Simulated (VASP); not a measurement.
Set up this calculation in VASP 6.6.1, as the native input.

| Item | Value |
| --- | --- |
| Task | single point |
| Functional | PBEsol |
| Potentials or basis | VASP PAW PBE potentials, release 64 (Nb_sv) |
| Cutoff | 500 eV |
| k mesh | 20 × 20 × 20 |
| Occupations | gaussian, width 0.15 eV |
| Spin | no spin polarisation |
| Dipole correction | no |
| Further INCAR settings | ALGO = Normal; EDIFF = 1e-06; NBANDS = 12 |

The structure of Nb lies in POSCAR:

```
Nb
1.0
   -1.5807525000      1.5807525000      1.5807525000
    1.5807525000     -1.5807525000      1.5807525000
    1.5807525000      1.5807525000     -1.5807525000
Nb
1
Direct
    0.0000000000      0.0000000000      0.0000000000
```

This cell differs from its parent crystal: strain -0.050 along x and y, -0.050 along z.

One way to write it, as run:

INCAR

```
PREC = Accurate
ENCUT = 500
EDIFF = 1E-6
ISMEAR = 0
SIGMA = 0.15
LREAL = False
LASPH = True
NELM = 120
ALGO = Normal
ISIF = 2
LWAVE = False
LCHARG = True
GGA = PS
LELF = True
LVHAR = True
NBANDS = 12
GGA_COMPAT = False
```

KPOINTS

```
Automatic mesh
0
Gamma
  20 20 20
```

Potentials or basis: VASP PAW PBE potentials, release 64 (Nb_sv).

Run with:

```sh
$ cat potpaw_PBE.64/Nb_sv/POTCAR > POTCAR
$ mpirun -np 1 vasp_std > vasp.out
```

Results of the run:

The pressure is 22.3 GPa and the band gap on the k mesh is zero (an odd number of electrons rules out a gap without spin polarisation).

Caveat: the cell differs from its parent crystal (strain -0.050 along x and y, -0.050 along z); the cell stands under pressure; the PAW data sets were made with another functional, which shifts forces and pressure a little.

Wall time 20 s on 1 thread of Intel Xeon 8481C, with other jobs on the host, peak memory 0.16 GiB.
